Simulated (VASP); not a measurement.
The system is YTl.

```
CELL_PARAMETERS angstrom
3.75100 0.00000 0.00000
0.00000 3.75100 0.00000
0.00000 0.00000 3.75100
ATOMIC_POSITIONS crystal
Y 0.50000 0.50000 0.50000
Tl 0.00000 0.00000 0.00000
```

```yaml
Program: VASP 6.6.1
Task: relaxation of cell and atoms
Functional: PBE
Potentials_or_basis: VASP PAW PBE potentials, release 64 (Y_sv, Tl_d)
Cutoff: 600 eV
k_mesh: 12 × 12 × 12
Occupations: gaussian, width 0.1 eV
Spin: no spin polarisation
```

At the start: pressure 2.4 GPa; volume 26.39 Å³/atom.

Task: Where does the relaxation end?

Result: Over 3 steps the energy falls by 7.9 meV/atom and the volume is 27.47 Å³/atom (+4.1 %); space group Pm-3m (No. 221, to 0.1 Å) before and after.

Step by step:
```
step  energy change (eV)  largest force (eV/Å)  pressure (GPa)  volume (Å³)
   1              0.0000                0.0000            2.41        52.78
   2             -0.0131                0.0000           -0.87        55.87
   3             -0.0157                0.0000            0.00        54.94
```

Final structure:
```xyz
2
Lattice="3.8016 0.0000 0.0000 0.0000 3.8016 0.0000 0.0000 0.0000 3.8016" Properties=species:S:1:pos:R:3 pbc="T T T"
Y     1.9008    1.9008    1.9008
Tl    0.0000    0.0000    0.0000
```

Run time: the PBE cell relaxation behind this (2 atoms in its input) took 1.9 min of wall time on one MPI rank of Intel Xeon 6975P-C (Granite Rapids). The command was `mpirun -np 1 vasp_std > vasp.out`. The host was shared, so the time is rough.
